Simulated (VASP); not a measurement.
**LiTlS2: single point with HSE06**

Crystal: LiTlS2.

```xyz
4
Lattice="4.0668 0.0000 0.0000 0.0000 4.0668 0.0000 0.0000 0.0000 5.7188" Properties=species:S:1:pos:R:3 pbc="T T T"
Li    0.0000    0.0000    0.0000
S     0.0000    2.0334    1.3205
S     2.0334    0.0000    4.3983
Tl    2.0334    2.0334    2.8594
```

```
Program                            : VASP 6.6.1
Task                               : single point
Functional                         : HSE06
Potentials or basis                : VASP PAW PBE potentials, release 64 (Li_sv, S, Tl_d)
Cutoff                             : 520 eV
k mesh                             : 4 × 4 × 2
Occupations                        : methfessel-paxton, width 0.05 eV
Spin                               : no spin polarisation
Dipole correction                  : no
Grid for exact exchange (PRECFOCK) : Normal
Further INCAR settings             : ALGO = Normal; EDIFF = 1e-06; NBANDS = 22
Share of exact exchange            : 0.25
Screening parameter                : 0.2079 1/Å
```

```yaml
Largest_force: 0.169 eV/Å
Band_gap_on_the_k_mesh: 1.80 eV
```

Forces on the atoms (eV/Å):
```
Li   0.000  0.000  0.000
S    0.000  0.000  0.169
S    0.000  0.000 -0.169
Tl   0.000  0.000  0.000
```

Levels at points of the mesh, in eV from the valence-band top:
| k point | band 11 | band 12 | band 13 | band 14 | band 15 | band 16 | band 17 | band 18 |
| --- | --- | --- | --- | --- | --- | --- | --- | --- |
| (0.00, 0.00, 0.00) | -1.80 | -0.15 | 0.00 | 0.00 | 1.80 | 4.64 | 6.89 | 7.61 |
| (0.50, 0.00, 0.00) | -2.07 | -1.72 | -0.90 | -0.59 | 3.67 | 6.99 | 7.02 | 7.96 |
| (0.50, 0.50, 0.00) | -2.17 | -1.79 | -1.79 | -1.29 | 3.15 | 4.64 | 4.64 | 8.17 |
| (0.00, 0.00, 0.50) | -1.26 | -1.26 | -0.72 | -0.72 | 3.42 | 4.89 | 6.55 | 8.51 |
| (0.50, 0.00, 0.50) | -0.83 | -0.79 | -0.60 | -0.58 | 2.27 | 6.53 | 7.44 | 7.88 |
| (0.50, 0.50, 0.50) | -2.13 | -2.13 | -1.87 | -1.67 | 4.65 | 6.61 | 6.61 | 8.90 |

Wall time 17 min on 1 thread of AMD EPYC 7R43 64-Core Processor (Zen 3) (shared host), peak memory 0.3 GiB.

Caveat: the k points lie up to 0.55 Å⁻¹ apart; the PAW data sets were made with another functional, which shifts forces and pressure a little; spin-orbit coupling is left out, which moves the levels of the heavy elements. A k mesh can miss the band edges.
